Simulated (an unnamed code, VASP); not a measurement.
## One calculation of AlSn4, two programs

INCAR

```
SYSTEM = AlSn4
PREC = Accurate ; ENCUT = 600
EDIFF = 1E-6 ; ISMEAR = 0
SIGMA = 0.1 ; LREAL = .FALSE.
LASPH = .TRUE. ; NELM = 100
ALGO = Normal ; ISIF = 3
LWAVE = .FALSE. ; LCHARG = .FALSE.
GGA = PE ; IBRION = 2
NSW = 90 ; EDIFFG = -0.04
```

The input KPOINTS:

```
Automatic mesh
0
G
  3 3 4
  0 0 0
```

The input POSCAR:

```
AlSn4
1.0
    5.7995985000      0.0000000000      0.0000000000
   -2.8997992500      5.0225996400      0.0000000000
    0.0000000000      0.0000000000      4.7631809500
Al Sn
1 4
Direct
    0.0000000000      0.0000000000      0.0000000000
    0.5410496400      0.0000000000      0.5000000000
    0.0000000000      0.5410496400      0.5000000000
    0.4589503600      0.4589503600      0.5000000000
    0.0000000000      0.0000000000      0.5000000000
```

Input for the unnamed code:

```yaml
crystal:
  lattice:
    - [5.7995985, 0.0, 0.0]
    - [-2.89979925, 5.02259964, 0.0]
    - [0.0, 0.0, 4.76318095]
  atoms:
    - { symbol: Al, position: [0.0, 0.0, 0.0] }
    - { symbol: Sn, position: [0.54104964, 0.0, 0.5] }
    - { symbol: Sn, position: [0.0, 0.54104964, 0.5] }
    - { symbol: Sn, position: [0.45895036, 0.45895036, 0.5] }
    - { symbol: Sn, position: [0.0, 0.0, 0.5] }
basis:
  ecutwfc: 420
kpoints:
  mp_grid: { grid: [3, 3, 4] }
hamiltonian:
  xc: pbe
scf:
  occupations: { method: gaussian, width: 0.1 }
  lower_state_search: "off"
output:
  forces: true
  stress: true
  eigenvalues: true
relax:
  adjacent_minimum: "off"
  f_tol: 0.04
  max_steps: 70
  cell: { stress_tol: 0.4 }
```

Alike in both runs: task relaxation of cell and atoms; functional PBE; k mesh 3 × 3 × 4; occupations gaussian, width 0.1 eV; no spin polarisation.

|  | VASP | unnamed code |
| --- | --- | --- |
| version | VASP 6.6.1 | unnamed code |
| potentials or method | VASP PAW PBE potentials, release 64 (Al, Sn_d), cutoff 600 eV | scalar-relativistic, plane waves, PAW |
| valence electrons in the cell | 59 | 59 |

|  | VASP | unnamed code | unnamed code less VASP |
| --- | --- | --- | --- |
| gap on the k mesh at the Fermi level, each at its own relaxed structure (eV) | none | none | - |
| relaxed volume (Å³/atom) | 37.42 | 37.51 | +0.094 |
| relaxed length of the cell vector where the two differ most in proportion (Å) | 5.230 | 5.265 | +0.0350 |

A gap of «none» marks a metal or a gap that the smearing closes.

The k mesh is coarse, so the values compare programs but aren't converged. Noted on VASP's run: the volume moved by over 15 %.

Cost of the runs:

- unnamed code: 21 s of wall time on 1 thread of an Intel Xeon at 2.6 GHz (Ice Lake), started by `dft run input.yaml --threads 1 --pin off --max-ram 2560MiB --backend cpu --events-out ev --progress --plain --runs-dir out`.

Each time is that of a single run on a host shared with other jobs, which can slow it. The unnamed code's time covers its whole relaxation, of 6 steps. The unnamed code was a development build. These times show the scale of the cost.
